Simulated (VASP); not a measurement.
# In2S (P4_2mc) in VASP: single point with PBE

Aim: the single point of In2S with PBE.

Program: VASP 6.6.1. These are calculated values, not measurements. Logs are shortened: lines on timing, memory, paths and dates and some standing lists are left out, and cuts for length are marked.

## 1. The cell of the first run

The structure is tetragonal, space group P4_2mc (No. 105). The conventional cell has a = 4.102 Å, b = 4.102 Å, c = 9.799 Å, α = 90.00°, β = 90.00°, γ = 90.00°. In (site symmetry 2mm) has 4 S at 3.01 Å and 8 In at 3.09 to 4.10 Å within 4.2 Å. Within 3.8 Å of In (site symmetry 2mm) lie 4 S at 2.73 to 3.72 Å and 4 In at 3.09 to 3.30 Å. S (site symmetry 2mm) has 8 In at 2.73 to 3.72 Å within 3.8 Å.

The cell was generated, and may not be a known phase.

## 2. Single point, PBE

Contents of INCAR:

```
SYSTEM = In2S
  PREC = Accurate
  ENCUT = 500
  EDIFF = 1E-6
  ISMEAR = 0
  SIGMA = 0.15
  LREAL = .FALSE.
  LASPH = .TRUE.
  NELM = 120
  ALGO = Normal
  ISIF = 2
  LWAVE = .FALSE.
  LCHARG = .FALSE.
  GGA = PE
  NBANDS = 41
  GGA_COMPAT = .FALSE.
```

Contents of KPOINTS:

```
regular mesh
0
G
  3 3 2
  0 0 0
```

Contents of POSCAR:

```
In2S
1.0
    4.1022704099      0.0000000000      0.0000000000
    0.0000000000      4.1022704099      0.0000000000
    0.0000000000      0.0000000000      9.7993095414
In S
4 2
Direct
    0.0000000000      0.0000000000      0.8364009680
    0.0000000000      0.0000000000      0.3364009680
    0.0000000000      0.5000000000      0.5727963855
    0.5000000000      0.0000000000      0.0727963855
    0.5000000000      0.5000000000      0.7562879565
    0.5000000000      0.5000000000      0.2562879565
```

Potentials or basis: VASP PAW PBE potentials, release 64 (In_d, S).

Run with:

```bash
cat potpaw_PBE.64/In_d/POTCAR potpaw_PBE.64/S/POTCAR > POTCAR
mpirun -np 1 vasp_std > vasp.out
```

OUTCAR:

```text
SYSTEM = In2S
   PREC = Accurate
   ENCUT = 500
   EDIFF = 1E-6
   ISMEAR = 0
   LREAL = .FALSE.
   LASPH = .TRUE.
   NELM = 120
   ISIF = 2
   GGA = PE

 ion  position               nearest neighbor table
   1  0.000  0.000  0.836-   5 3.01   5 3.01   5 3.01   5 3.01   4 3.09   4 3.09   3 3.30   3 3.30

   2  0.000  0.000  0.336-   6 3.01   6 3.01   6 3.01   6 3.01   3 3.09   3 3.09   4 3.30   4 3.30

   3  0.000  0.500  0.573-   5 2.73   5 2.73   2 3.09   2 3.09   1 3.30   1 3.30
   4  0.500  0.000  0.073-   6 2.73   6 2.73   1 3.09   1 3.09   2 3.30   2 3.30
   5  0.500  0.500  0.756-   3 2.73   3 2.73   1 3.01   1 3.01   1 3.01   1 3.01
   6  0.500  0.500  0.256-   4 2.73   4 2.73   2 3.01   2 3.01   2 3.01   2 3.01

  LATTYP: Found a simple tetragonal cell.
 ALAT       =     4.1022704099
 C/A-ratio  =     2.3887527058

  Lattice vectors:

 A1 = (   4.1022704099,   0.0000000000,   0.0000000000)
 A2 = (   0.0000000000,   4.1022704099,   0.0000000000)
 A3 = (   0.0000000000,   0.0000000000,   9.7993095414)

Analysis of symmetry for initial positions (statically):
=====================================================================
 Subroutine PRICEL returns:
 Original cell was already a primitive cell.

 Routine SETGRP: Setting up the symmetry group for a
 simple tetragonal supercell.

 Subroutine GETGRP returns: Found  8 space group operations
 (whereof  4 operations were pure point group operations)
 out of a pool of 16 trial point group operations.

The static configuration has the point symmetry C_2v.
 The point group associated with its full space group is C_4v.

Analysis of symmetry for dynamics (positions and initial velocities):
=====================================================================
 Subroutine PRICEL returns:
 Original cell was already a primitive cell.

 Routine SETGRP: Setting up the symmetry group for a
 simple tetragonal supercell.

 Subroutine GETGRP returns: Found  8 space group operations
 (whereof  4 operations were pure point group operations)
 out of a pool of 16 trial point group operations.

The dynamic configuration has the point symmetry C_2v.
 The point group associated with its full space group is C_4v.

 Subroutine INISYM returns: Found  8 space group operations
 (whereof  4 operations are pure point group operations),
 and found     1 'primitive' translations

----------------------------------------------------------------------------------------

[... 83 lines left out ...]
   EDIFFG = 0.1E-04   stopping-criterion for IOM
   NSW    =      0    number of steps for IOM
   IBRION =     -1    ionic relax: 0-MD 1-quasi-New 2-CG
   NFREE  =      0    steps in history (QN), initial steepest desc. (CG)
   ISIF   =      2    stress and relaxation
   ISYM   =      2    0-nonsym 1-usesym 2-fastsym
   POTIM  = 0.5000    time-step for ionic-motion
   TEBEG  =    0.0;   TEEND  =   0.0 temperature during run
   PSTRESS=    0.0 pullay stress
   NELECT =      64.0000    total number of electrons
   NUPDOWN=      -1.0000    fix difference up-down
   EMIN   =  10.00;   EMAX   =-10.00  energy-range for DOS
   EFERMI =   0.00;   METHOD = LEGACY
   ISMEAR =     0;   SIGMA  =   0.15  broadening in eV -4-tet -1-fermi 0-gaus
   EFERMI_NEDOS =   21; number of points for ismear=-14 and -15
   IALGO  =     38    algorithm
   IMIX   =      4    mixing-type and parameters
     AMIX     =   0.40;   BMIX     =  1.00
     AMIX_MAG =   1.60;   BMIX_MAG =  1.00
  volume/ion in A,a.u.               =      27.48       185.48
  Fermi-wavevector in a.u.,A,eV,Ry     =   1.194135  2.256588 19.401346  1.425959
  Thomas-Fermi vector in A             =   2.330133
   LORBIT       =      0    0 simple, 1 ext, 2 COOP (PROOUT), +10 PAW based schemes
   GGA     = PE    functional components
   LHFCALC =     F    Hartree Fock is set to
   AEXX    =    0.0000 exact exchange contribution
   IVDW    =     0    specifies the selected vdW correction
   LEPSILON=     F    determine dielectric tensor
   LRPA    =     F    only Hartree local field effects (RPA)
 non-spin polarized calculation
 Gauss-broadening in eV      SIGMA  =   0.15
  energy-cutoff  :      500.00
  volume of cell :      164.91
 maximum number of plane-waves:      4235
 NGX is ok and might be reduce to    30

 number of electron      63.9999957 magnetization

 Free energy of the ion-electron system (eV)
  ---------------------------------------------------
  ext. energy  EPLUGINS =         0.00000000
  ---------------------------------------------------
  free energy    TOTEN  =       -19.63259347 eV

  energy without entropy =      -19.62154286  energy(sigma->0) =      -19.62706816

 E-fermi :   5.5604     XC(G=0):  -9.3040

 val. band max:        5.3594345173   @ k =   0.3333   0.0000   0.0000
 cond. band min:       5.7312792706   @ k =   0.3333   0.3333   0.0000
 fundamental gap:      0.3718447533
 Fermi energy:         5.5604347279

 k-point     1 :       0.0000    0.0000    0.0000
  band No.  band energies     occupation
      1      -9.3123      2.00000
      2      -9.2572      2.00000
      3      -9.2572      2.00000
      4      -9.1795      2.00000
      5      -9.1565      2.00000
      6      -9.0692      2.00000
[... 253 lines left out ...]
     40       9.7352      0.00000
     41      11.3240      0.00000

------------------------ aborting loop because EDIFF is reached ----------------------------------------

  FORCE on cell =-STRESS in cart. coord.  units (eV):
  Direction    XX          YY          ZZ          XY          YZ          ZX
  --------------------------------------------------------------------------------------
  -------------------------------------------------------------------------------------
  Total        0.3286637      0.3286637      0.3821349      0.0000000      0.0000000      0.0000000
  in kB        3.1931420      3.1931420      3.7126436      0.0000000      0.0000000      0.0000000
  external PRESSURE =       3.3663092 kB  Pullay stress =       0.0000000 kB

 VOLUME and BASIS-vectors are now :
 -----------------------------------------------------------------------------
  energy-cutoff  :      500.00
  volume of cell :      164.91
      direct lattice vectors                 reciprocal lattice vectors
     4.102270410  0.000000000  0.000000000     0.243767451  0.000000000  0.000000000
     0.000000000  4.102270410  0.000000000     0.000000000  0.243767451  0.000000000
     0.000000000  0.000000000  9.799309541     0.000000000  0.000000000  0.102048006

 POSITION                                       TOTAL-FORCE (eV/Angst)
 -----------------------------------------------------------------------------------
      0.00000      0.00000      8.19615         0.000000      0.000000      0.053913
      0.00000      0.00000      3.29650         0.000000      0.000000      0.053913
      0.00000      2.05114      5.61301         0.000000      0.000000     -0.054923
      2.05114      0.00000      0.71335         0.000000      0.000000     -0.054923
      2.05114      2.05114      7.41110         0.000000      0.000000      0.001010
      2.05114      2.05114      2.51145         0.000000      0.000000      0.001010
 -----------------------------------------------------------------------------------
    total drift:                                0.000000     -0.000000     -0.000908

  FREE ENERGIE OF THE ION-ELECTRON SYSTEM (eV)
  ---------------------------------------------------
  free  energy   TOTEN  =       -19.6325934720 eV

  energy  without entropy=      -19.6215428574  energy(sigma->0) =      -19.62706816
```

OSZICAR:

```text
N       E                     dE             d eps       ncg     rms          rms(c)
DAV:   1     0.641019655894E+03    0.64102E+03   -0.29053E+04   492   0.185E+03
DAV:   2     0.665647450066E+02   -0.57445E+03   -0.55647E+03   492   0.473E+02
DAV:   3    -0.151103312614E+02   -0.81675E+02   -0.78695E+02   608   0.189E+02
DAV:   4    -0.203217594995E+02   -0.52114E+01   -0.51479E+01   592   0.477E+01
DAV:   5    -0.205681550605E+02   -0.24640E+00   -0.24622E+00   688   0.960E+00    0.116E+01
DAV:   6    -0.195969324156E+02    0.97122E+00   -0.14504E+00   671   0.143E+01    0.753E+00
DAV:   7    -0.196474180135E+02   -0.50486E-01   -0.97871E-01   648   0.481E+00    0.149E+00
DAV:   8    -0.196308190995E+02    0.16599E-01   -0.93661E-02   654   0.271E+00    0.899E-01
DAV:   9    -0.196323173713E+02   -0.14983E-02   -0.25171E-02   624   0.969E-01    0.434E-01
DAV:  10    -0.196322567203E+02    0.60651E-04   -0.22594E-03   758   0.430E-01    0.213E-01
DAV:  11    -0.196322273786E+02    0.29342E-04   -0.17200E-04   696   0.799E-02    0.282E-01
DAV:  12    -0.196325543230E+02   -0.32694E-03   -0.34239E-04   535   0.151E-01    0.165E-01
DAV:  13    -0.196325912206E+02   -0.36898E-04   -0.87646E-05   568   0.531E-02    0.935E-02
DAV:  14    -0.196325917018E+02   -0.48124E-06   -0.12039E-05   520   0.258E-02    0.648E-02
DAV:  15    -0.196325935295E+02   -0.18276E-05   -0.40101E-06   432   0.156E-02    0.360E-02
DAV:  16    -0.196325934720E+02    0.57487E-07   -0.17032E-06   391   0.103E-02
   1 F= -.19632593E+02 E0= -.19627068E+02  d E =-.110506E-01
```

It took 32 s on 1 thread of Intel Xeon 8481C, shared host; peak memory 0.24 GiB.

Results:

```
Free energy            : -19.6326 eV
Pressure               : 0.3 GPa
Largest force          : 0.055 eV/Å
Band gap on the k mesh : 0.37 eV (least direct gap 0.82 eV)
```

Forces in eV/Å, atoms in the order of the input:
```
In   0.000  0.000  0.054
In   0.000  0.000  0.054
In   0.000  0.000 -0.055
In   0.000  0.000 -0.055
S    0.000  0.000  0.001
S    0.000  0.000  0.001
```

Caveat: the k points lie up to 0.51 Å⁻¹ apart; spin-orbit coupling is left out, which moves the levels of the heavy elements.
